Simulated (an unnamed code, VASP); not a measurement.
# Mo in VASP and in the unnamed code

INCAR

```
ALGO = Fast
EDIFF = 1E-6
ENCUT = 520
GGA = PS
ISIF = 2
ISMEAR = 0
LASPH = True
LCHARG = True
LELF = True
LREAL = False
LVHAR = True
LWAVE = False
NBANDS = 13
NELM = 80
PREC = Accurate
SIGMA = 0.15
```

Contents of KPOINTS:

```
k-points
0
Gamma
  22 22 22
```

Contents of POSCAR:

```
Mo
1.0
   -1.6495500000      1.5710000000      1.5710000000
    1.6495500000     -1.5710000000      1.5710000000
    1.6495500000      1.5710000000     -1.5710000000
Mo
1
Direct
    0.0000000000      0.0000000000      0.0000000000
```

Input for the unnamed code:

```yaml
crystal:
  lattice:
    - [-1.64955, 1.571, 1.571]
    - [1.64955, -1.571, 1.571]
    - [1.64955, 1.571, -1.571]
  atoms:
    - { symbol: Mo, position: [0.0, 0.0, 0.0] }
basis:
  ecutwfc: 420
kpoints:
  mp_grid: { grid: [22, 22, 22] }
hamiltonian:
  xc: pbesol
scf:
  occupations: { method: gaussian, width: 0.15 }
output:
  forces: true
  stress: true
  eigenvalues: true
```

Change from the starting cell: strain +0.0500 x Voigt [1, 0, 0, 0, 0, 0], atoms carried along.

Alike in both runs: task single point; functional PBEsol; k mesh 22 × 22 × 22; occupations gaussian, width 0.15 eV; no spin polarisation.

|  | VASP | unnamed code |
| --- | --- | --- |
| version | VASP 6.6.1 | unnamed code |
| potentials or method | VASP PAW PBE potentials, release 64 (Mo_sv) | scalar-relativistic, plane waves, PAW |
| plane-wave cutoff (eV) | 520 | 420 |
| valence electrons in the cell | 14 | 14 |

|  | VASP | unnamed code | unnamed code less VASP |
| --- | --- | --- | --- |
| gap on the k mesh at the Fermi level (eV) | none | none | - |
| pressure (GPa) | -14.2 | -14.6 | -0.46 |
| traceless stress, the component that is largest in VASP (GPa) | -8.59 | -8.59 | -0.004 |

VASP's potentials were made for PBE, not for PBEsol. A gap of «none» marks a metal or a gap that the smearing closes.

Time and hardware:

- unnamed code: 6.3 s of wall time on 1 thread of an Intel Xeon at 2.7 GHz, started by `dft run input.yaml --threads 1 --pin off --max-ram 2560MiB --backend cpu --events-out ev --progress --plain --runs-dir out`.

Each time is that of a single run on a shared host, so it is rough. A time includes anything else that the run computed. The unnamed code was a development build.
